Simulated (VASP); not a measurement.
Si63P (a cell with a defect), 64 atoms in the cell. The cell holds a defect, 64 atoms: a = 11.188 Å, b = 11.188 Å, c = 10.610 Å, α = 90.00°, β = 90.00°, γ = 90.00°. 

| Item | Value |
| --- | --- |
| Program | VASP 6.6.1 |
| Task | single point |
| Functional | PBE |
| Potentials or basis | VASP PAW PBE potentials, release 64 (P, Si) |
| Cutoff | 400 eV |
| k mesh | 1 × 1 × 1 |
| Occupations | gaussian, width 0.01 eV |
| Spin | collinear spin |
| Fixed moment | 1 μB |
| Dipole correction | no |
| Further INCAR settings | LREAL = Auto; ALGO = Normal; EDIFF = 1e-06; NBANDS = 170 |

Potentials or basis: VASP PAW PBE potentials, release 64 (P, Si).

Run with:

```bash
$ cat potpaw_PBE.64/P/POTCAR potpaw_PBE.64/Si/POTCAR > POTCAR
$ mpirun -np 1 vasp_gam > vasp.out
```

Hardware: 1 thread of Intel(R) Xeon(R) 6975P-C (Granite Rapids) (shared host).

Q: How long does it take, and how much memory?

A: Wall time 5.3 min on 1 thread of Intel(R) Xeon(R) 6975P-C (Granite Rapids), on a shared host, peak memory 1.2 GiB. Counts: scf iterations 18, k points 1.
